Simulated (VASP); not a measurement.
# P (P3_121) in VASP: relaxation of cell and atoms with PBE

Aim: the relaxation of cell and atoms of P with PBE.

All numbers are computed with VASP 6.6.1; they aren't measurements. Logs are shortened: lines on timing, memory, paths and dates and some standing lists are left out, and cuts for length are marked.

### 1 The cell of the first run

The structure is trigonal, space group P3_121 (No. 152). Conventional cell: a = 4.409 Å, b = 4.409 Å, c = 5.002 Å, α = 90.00°, β = 90.00°, γ = 120.00°. Within 3.2 Å of P (site symmetry 2) lie 2 P at 2.40 Å.

### 2 Relaxation of cell and atoms, PBE

INCAR

```
ALGO = Normal
EDIFF = 1E-6
EDIFFG = -0.04
ENCUT = 600
GGA = PE
IBRION = 2
ISIF = 3
ISMEAR = 0
LASPH = True
LCHARG = False
LREAL = False
LWAVE = False
NELM = 80
NSW = 90
PREC = Accurate
SIGMA = 0.1
```

KPOINTS

```
k-points
0
Gamma
  6 6 4
```

POSCAR

```
P
1.0
    4.4088059807      0.0000000000      0.0000000000
   -2.2044029904      3.8181379797      0.0000000000
    0.0000000000      0.0000000000      5.0019379694
P
3
Direct
    0.2254000000      0.0000000000      0.3333333333
    0.0000000000      0.2254000000      0.6666666667
    0.7746000000      0.7746000000      0.0000000000
```

Potentials or basis: VASP PAW PBE potentials, release 64 (P).

Command:

```
cat potpaw_PBE.64/P/POTCAR > POTCAR
mpirun -np 1 vasp_std > vasp.out
```

OUTCAR:

```text
EDIFF = 1E-6
   EDIFFG = -0.04
   ENCUT = 600
   GGA = PE
   IBRION = 2
   ISIF = 3
   ISMEAR = 0
   LASPH = True
   LREAL = False
   NELM = 80
   NSW = 90
   PREC = Accurate

 ion  position               nearest neighbor table
   1  0.225  0.000  0.333-   3 2.40   2 2.40
   2  0.000  0.225  0.667-   3 2.40   1 2.40
   3  0.775  0.775  0.000-   1 2.40   2 2.40

  LATTYP: Found a hexagonal cell.
 ALAT       =     4.4088059807
 C/A-ratio  =     1.1345334749

  Lattice vectors:

 A1 = (   4.4088059807,   0.0000000000,   0.0000000000)
 A2 = (  -2.2044029904,   3.8181379797,   0.0000000000)
 A3 = (   0.0000000000,   0.0000000000,   5.0019379694)

Analysis of symmetry for initial positions (statically):
=====================================================================
 Subroutine PRICEL returns:
 Original cell was already a primitive cell.

 Routine SETGRP: Setting up the symmetry group for a
 hexagonal supercell.

 Subroutine GETGRP returns: Found  6 space group operations
 (whereof  2 operations were pure point group operations)
 out of a pool of 24 trial point group operations.

The static configuration has the point symmetry C_2 .
 The point group associated with its full space group is D_3 .

Analysis of symmetry for dynamics (positions and initial velocities):
=====================================================================
 Subroutine PRICEL returns:
 Original cell was already a primitive cell.

 Routine SETGRP: Setting up the symmetry group for a
 hexagonal supercell.

 Subroutine GETGRP returns: Found  6 space group operations
 (whereof  2 operations were pure point group operations)
 out of a pool of 24 trial point group operations.

The dynamic configuration has the point symmetry C_2 .
 The point group associated with its full space group is D_3 .

 Subroutine INISYM returns: Found  6 space group operations
 (whereof  2 operations are pure point group operations),
 and found     1 'primitive' translations

----------------------------------------------------------------------------------------

                                     Primitive cell

  volume of cell :      84.1998

  direct lattice vectors                    reciprocal lattice vectors
     4.408805981  0.000000000  0.000000000     0.226818781  0.130953885  0.000000000
    -2.204402990  3.818137980  0.000000000     0.000000000  0.261907769  0.000000000
     0.000000000  0.000000000  5.001937969     0.000000000  0.000000000  0.199922511

  length of vectors
     4.408805981  4.408805981  5.001937969     0.261907769  0.261907769  0.199922511

  position of ions in fractional coordinates (direct lattice)
     0.225400000  0.000000000  0.333333333
     0.000000000  0.225400000  0.666666667
     0.774600000  0.774600000  0.000000000

  ion indices of the primitive-cell ions
   primitive index   ion index
                 1           1
                 2           2
                 3           3

----------------------------------------------------------------------------------------

 KPOINTS: k-points

Automatic generation of k-mesh.
 Grid dimensions read from file:
 generate k-points for:    6    6    4

 Generating k-lattice:

  Cartesian coordinates                     Fractional coordinates (reciprocal lattice)
     0.037803130  0.021825647  0.000000000     0.166666667  0.000000000  0.000000000
     0.000000000  0.043651295  0.000000000     0.000000000  0.166666667  0.000000000
     0.000000000  0.000000000  0.049980628     0.000000000  0.000000000  0.250000000

  Length of vectors
     0.043651295  0.043651295  0.049980628

  Shift w.r.t. Gamma in fractional coordinates (k-lattice)
     0.000000000  0.000000000  0.000000000

 Subroutine IBZKPT returns following result:
 ===========================================

 Found     24 irreducible k-points:

 Following reciprocal coordinates:
            Coordinates               Weight
  0.000000  0.000000  0.000000      1.000000
  0.166667 -0.000000  0.000000      6.000000
  0.333333  0.000000  0.000000      6.000000
  0.500000 -0.000000  0.000000      3.000000
  0.166667  0.166667  0.000000      6.000000
  0.333333  0.166667  0.000000     12.000000
[... 16 lines left out ...]
  0.333333  0.166667  0.500000     12.000000
  0.333333  0.333333  0.500000      2.000000
   k-points           NKPTS =     24   k-points in BZ     NKDIM =     24   number of bands    NBANDS=     11
   number of dos      NEDOS =    301   number of ions     NIONS =      3
   total plane-waves  NPLWV =  51840
   dimension x,y,z NGX =    36 NGY =   36 NGZ =   40
   dimension x,y,z NGXF=    72 NGYF=   72 NGZF=   80
   ions per type =               3
   NGX,Y,Z   is equivalent  to a cutoff of  13.57, 13.57, 13.29 a.u.
   NGXF,Y,Z  is equivalent  to a cutoff of  27.15, 27.15, 26.59 a.u.
 SYSTEM =  unknown system
   PREC   = accura    normal or accurate (medium, high low for compatibility)
   ISTART =      0    job   : 0-new  1-cont  2-samecut
   ICHARG =      2    charge: 1-file 2-atom 10-const
   ISPIN  =      1    spin polarized calculation?
   LNONCOLLINEAR =      F non collinear calculations
   LSORBIT =      F    spin-orbit coupling
   LASPH  =      T    aspherical Exc in radial PAW
   ENCUT  =  600.0 eV  44.10 Ry    6.64 a.u.   8.81  8.81  9.99*2*pi/ulx,y,z
   NELM   =     80;   NELMIN=  2; NELMDL= -5     # of ELM steps
   EDIFF  = 0.1E-05   stopping-criterion for ELM
   LREAL  =      F    real-space projection
   EDIFFG = -.4E-01   stopping-criterion for IOM
   NSW    =     90    number of steps for IOM
   IBRION =      2    ionic relax: 0-MD 1-quasi-New 2-CG
   NFREE  =      1    steps in history (QN), initial steepest desc. (CG)
   ISIF   =      3    stress and relaxation
   ISYM   =      2    0-nonsym 1-usesym 2-fastsym
   POTIM  = 0.5000    time-step for ionic-motion
   TEBEG  =    0.0;   TEEND  =   0.0 temperature during run
   PSTRESS=    0.0 pullay stress
   NELECT =      15.0000    total number of electrons
   NUPDOWN=      -1.0000    fix difference up-down
   EMIN   =  10.00;   EMAX   =-10.00  energy-range for DOS
   EFERMI =   0.00;   METHOD = LEGACY
   ISMEAR =     0;   SIGMA  =   0.10  broadening in eV -4-tet -1-fermi 0-gaus
   EFERMI_NEDOS =   21; number of points for ismear=-14 and -15
   IALGO  =     38    algorithm
   IMIX   =      4    mixing-type and parameters
     AMIX     =   0.40;   BMIX     =  1.00
     AMIX_MAG =   1.60;   BMIX_MAG =  1.00
  volume/ion in A,a.u.               =      28.07       189.40
  Fermi-wavevector in a.u.,A,eV,Ry     =   0.921160  1.740739 11.545023  0.848535
  Thomas-Fermi vector in A             =   2.046545
   LORBIT       =      0    0 simple, 1 ext, 2 COOP (PROOUT), +10 PAW based schemes
   GGA     = PE    functional components
   LHFCALC =     F    Hartree Fock is set to
   AEXX    =    0.0000 exact exchange contribution
   IVDW    =     0    specifies the selected vdW correction
   LEPSILON=     F    determine dielectric tensor
   LRPA    =     F    only Hartree local field effects (RPA)
 conjugate gradient relaxation of ions
 non-spin polarized calculation
 Gauss-broadening in eV      SIGMA  =   0.10
  energy-cutoff  :      600.00
  volume of cell :       84.20
 maximum number of plane-waves:      2836
 NGX is ok and might be reduce to    36

--------------------------------------- Ionic step        1  -------------------------------------------

 number of electron      14.9999999 magnetization

 Free energy of the ion-electron system (eV)
  ---------------------------------------------------
  ext. energy  EPLUGINS =         0.00000000
  ---------------------------------------------------
  free energy    TOTEN  =       -13.24690654 eV

  energy without entropy =      -13.22560003  energy(sigma->0) =      -13.23625328

------------------------ aborting loop because EDIFF is reached ----------------------------------------

  FORCE on cell =-STRESS in cart. coord.  units (eV):
  Direction    XX          YY          ZZ          XY          YZ          ZX
  --------------------------------------------------------------------------------------
  -------------------------------------------------------------------------------------
  Total       -4.6929115     -4.6929115     -8.2287349      0.0000000     -0.0000000      0.0000000
  in kB      -89.2980623    -89.2980623   -156.5787231      0.0000000     -0.0000000      0.0000000
  external PRESSURE =    -111.7249492 kB  Pullay stress =       0.0000000 kB
[... 92 lines left out ...]
  FREE ENERGIE OF THE ION-ELECTRON SYSTEM (eV)
  ---------------------------------------------------
  free  energy   TOTEN  =       -14.2667481865 eV

  energy  without entropy=      -14.2560797047  energy(sigma->0) =      -14.26141395

 E-fermi :   4.1288     XC(G=0):  -9.1491

 val. band max:        4.0985808574   @ k =   0.3333   0.1667   0.2500
 cond. band min:       4.1517674062   @ k =   0.5000  -0.0000   0.5000
 fundamental gap:      0.0531865487
 Fermi energy:         4.1287577050

 k-point     1 :       0.0000    0.0000    0.0000
  band No.  band energies     occupation
      1      -9.8911      2.00000
      2      -4.2679      2.00000
      3      -4.2679      2.00000
      4       1.1892      2.00000
      5       1.9602      2.00000
      6       1.9602      2.00000
      7       2.7950      2.00000
      8       2.7950      2.00000
      9       5.4323      0.00000
     10       7.9363      0.00000
     11       8.7891      0.00000
[... 309 lines left out ...]
 k-point    24 :       0.3333    0.3333    0.5000
  band No.  band energies     occupation
      1      -7.7011      2.00000
      2      -7.7011      2.00000
      3      -2.7531      2.00000
      4      -1.0349      2.00000
      5      -0.1751      2.00000
      6      -0.1751      2.00000
      7       4.6017      0.00000
      8       5.8046      0.00000
      9       5.8046      0.00000
     10       8.3399      0.00000
     11       9.0934      0.00000

 E-fermi :   5.0725     XC(G=0):  -9.6180

 val. band max:        5.0342367202   @ k =   0.3333   0.0000   0.5000
 cond. band min:       5.1094888176   @ k =   0.1667   0.1667   0.0000
 fundamental gap:      0.0752520973
 Fermi energy:         5.0724579774

 k-point     1 :       0.0000    0.0000    0.0000
  band No.  band energies     occupation
      1      -9.2108      2.00000
      2      -3.2420      2.00000
      3      -3.2420      2.00000
      4       1.8446      2.00000
      5       3.2132      2.00000
      6       3.2132      2.00000
      7       3.6460      2.00000
      8       3.6460      2.00000
      9       6.2624      0.00000
     10       8.6688      0.00000
     11       9.7300      0.00000
[... 309 lines left out ...]
 k-point    24 :       0.3333    0.3333    0.5000
  band No.  band energies     occupation
      1      -6.6397      2.00000
      2      -6.6397      2.00000
      3      -2.3259      2.00000
      4      -0.2921      2.00000
      5       0.2852      2.00000
      6       0.2852      2.00000
      7       5.8597      0.00000
      8       6.9888      0.00000
      9       6.9888      0.00000
     10       9.7393      0.00000
     11       9.9072      0.00000

 E-fermi :  10.1517     XC(G=0): -11.4312

 val. band max:       10.1132638812   @ k =   0.0000   0.0000   0.5000
 cond. band min:      10.1540703188   @ k =   0.3333   0.1667   0.5000
 fundamental gap:      0.0408064375
 Fermi energy:        10.1516736241

 k-point     1 :       0.0000    0.0000    0.0000
  band No.  band energies     occupation
      1      -6.7210      2.00000
      2       1.1231      2.00000
      3       1.1231      2.00000
      4       7.3972      2.00000
      5       7.7017      2.00000
      6       7.7017      2.00000
      7       8.0192      2.00000
      8      10.7397      0.00000
      9      10.7397      0.00000
     10      15.1497      0.00000
     11      15.4458      0.00000
[... 309 lines left out ...]
 k-point    24 :       0.3333    0.3333    0.5000
  band No.  band energies     occupation
      1      -1.0517      2.00000
      2      -1.0517      2.00000
      3      -0.7491      2.00000
      4       2.2935      2.00000
      5       2.2935      2.00000
      6       2.3780      2.00000
      7      12.6747      0.00000
      8      12.9757      0.00000
      9      12.9757      0.00000
     10      15.6954      0.00000
     11      15.6954      0.00000

[... ionic steps 4 to 26 ...]

--------------------------------------- Ionic step       27  -------------------------------------------

 number of electron      15.0000000 magnetization

------------------------ aborting loop because EDIFF is reached ----------------------------------------

  FORCE on cell =-STRESS in cart. coord.  units (eV):
  Direction    XX          YY          ZZ          XY          YZ          ZX
  --------------------------------------------------------------------------------------
  -------------------------------------------------------------------------------------
  Total        0.1303002      0.1303002      0.0316396     -0.0000000     -0.0000000     -0.0000000
  in kB        4.7904184      4.7904184      1.1632132     -0.0000000     -0.0000000     -0.0000000
  external PRESSURE =       3.5813500 kB  Pullay stress =       0.0000000 kB
[... 59 lines left out ...]
  energy  without entropy=      -15.7716094533  energy(sigma->0) =      -15.77494677

--------------------------------------- Ionic step       29  -------------------------------------------

 number of electron      15.0000000 magnetization

 Free energy of the ion-electron system (eV)
  ---------------------------------------------------
  ext. energy  EPLUGINS =         0.00000000
  ---------------------------------------------------
  free energy    TOTEN  =       -15.77863836 eV

  energy without entropy =      -15.77201363  energy(sigma->0) =      -15.77532600

 E-fermi :   9.6920     XC(G=0): -11.2796

 val. band max:        9.6499890847   @ k =   0.3333   0.3333   0.2500
 cond. band min:       9.7135609220   @ k =   0.3333   0.3333   0.2500
 fundamental gap:      0.0635718373
 Fermi energy:         9.6919553401

 k-point     1 :       0.0000    0.0000    0.0000
  band No.  band energies     occupation
      1      -6.8539      2.00000
      2       0.2901      2.00000
      3       0.2901      2.00000
      4       7.6426      2.00000
      5       7.7038      2.00000
      6       7.7038      2.00000
      7       7.7658      2.00000
      8      10.6948      0.00000
      9      10.6948      0.00000
     10      14.6244      0.00000
     11      14.7696      0.00000
[... 350 lines left out ...]
  FREE ENERGIE OF THE ION-ELECTRON SYSTEM (eV)
  ---------------------------------------------------
  free  energy   TOTEN  =       -15.7786383630 eV

  energy  without entropy=      -15.7720136308  energy(sigma->0) =      -15.77532600

 reached required accuracy - stopping structural energy minimisation
```

Wall time 2.5 min (1 thread of Intel Xeon 6975P-C (Granite Rapids), shared host); peak memory 0.23 GiB.

What came out:

```
Free energy                           : -15.7786 eV
Relaxed volume                        : 14.56 Å³/atom
Relaxed cell                          : a = 3.430 Å, b = 3.430 Å, c = 4.284 Å, α = 90.00°, β = 90.00°, γ = 120.00°
Space group after relaxing (to 0.1 Å) : Pm-3m (No. 221)
Energy gained by relaxing             : 843.9 meV/atom
Ionic steps                           : 29
Pressure after relaxing               : 0.1 GPa
Largest force after relaxing          : 0.037 eV/Å
Band gap on the k mesh                : zero (an odd number of electrons rules out a gap without spin polarisation)
```

Forces in eV/Å, atoms in the order of the input:
```
P   -0.037  0.000  0.000
P    0.019 -0.032  0.000
P    0.019  0.032  0.000
```

Step by step:
```csv
step,energy change (eV),largest force (eV/Å),pressure (GPa),volume (Å³)
1,0.0000,1.8486,-11.17,84.20
2,-0.8302,2.0862,7.40,62.45
3,-1.0198,0.3413,-1.24,67.75
4,-1.0202,0.4213,-0.85,67.45
5,-1.0498,0.3503,-1.07,65.93
6,-1.1409,0.3407,-1.69,61.52
7,-1.4213,0.9644,-1.45,53.28
8,-2.0722,1.5500,19.01,39.05
9,-2.0549,1.9446,9.30,42.15
10,-2.0881,1.7034,15.90,39.91
11,-2.0925,1.6738,16.16,39.82
12,-2.1034,1.5825,16.99,39.54
13,-2.1135,1.3715,18.91,38.99
14,-2.1259,1.3479,18.55,39.06
15,-2.1617,1.2755,17.48,39.27
16,-2.2275,1.1317,15.35,39.68
17,-2.3362,0.8644,11.36,40.51
18,-2.4717,0.4187,4.62,42.21
19,-2.4898,0.1156,-4.43,45.74
20,-2.5149,0.0414,-1.57,44.33
21,-2.5155,0.0729,-0.98,44.08
22,-2.5176,0.0643,-0.86,44.04
23,-2.5226,0.0384,-0.50,43.89
24,-2.5270,0.0089,0.30,43.60
25,-2.5279,0.0198,0.64,43.49
26,-2.5292,0.0415,1.29,43.26
27,-2.5314,0.0449,0.36,43.58
28,-2.5314,0.0449,0.34,43.58
29,-2.5317,0.0371,0.11,43.67
```

Final structure:
```cif
data_structure
_symmetry_space_group_name_H-M 'P 1'
_symmetry_Int_Tables_number 1
_cell_length_a 3.4305
_cell_length_b 3.4305
_cell_length_c 4.2844
_cell_angle_alpha 90.000
_cell_angle_beta 90.000
_cell_angle_gamma 120.000
_cell_volume 43.67
loop_
_atom_site_label
_atom_site_type_symbol
_atom_site_fract_x
_atom_site_fract_y
_atom_site_fract_z
_atom_site_occupancy
P1 P 0.33545 0.00000 0.33333 1
P2 P 0.00000 0.33545 0.66667 1
P3 P 0.66455 0.66455 0.00000 1
```

Caveat: the volume moved by over 15 % at a fixed basis, so the end points are rough; an odd number of electrons without spin polarisation forces a metal; a magnetic or distorted state may lie lower.

The gap in the log of VASP goes by the Fermi energy; the results here count the filled bands.